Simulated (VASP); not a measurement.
Here is a VASP 6.6.1 calculation.

The input INCAR:

```
ALGO = Normal
EDIFF = 1E-6
ENCUT = 500
GGA = PS
GGA_COMPAT = False
ISIF = 2
ISMEAR = -1
LASPH = True
LCHARG = True
LELF = True
LREAL = False
LVHAR = True
LWAVE = False
NBANDS = 12
NELM = 120
PREC = Accurate
SIGMA = 0.1
```

Contents of KPOINTS:

```
k-points
0
Gamma
  16 16 16
```

Contents of POSCAR:

```
Ag
1.0
    2.4712276875      0.0000000000      0.0000000000
    0.0000000000      2.4712276875      0.0000000000
    0.0000000000      0.0000000000      2.4712276875
Ag
1
Direct
    0.0000000000      0.0000000000      0.0000000000
```

Potentials or basis: VASP PAW PBE potentials, release 64 (Ag).

Launch:

```sh
$ cat potpaw_PBE.64/Ag/POTCAR > POTCAR
$ mpirun -np 1 vasp_std > vasp.out
```

(1) Predict the pressure.

(2) What does it give for the band gap on the k mesh?

Answers

(1) 43.3 GPa.

(2) zero (an odd number of electrons rules out a gap without spin polarisation).

Caveat: the cell stands under pressure; the PAW data sets were made with another functional, which shifts forces and pressure a little.

Time and hardware: the PBEsol single point behind this needed 17 s (wall time) on one MPI rank of Intel Xeon 8259CL. The host was shared, so the time is rough.
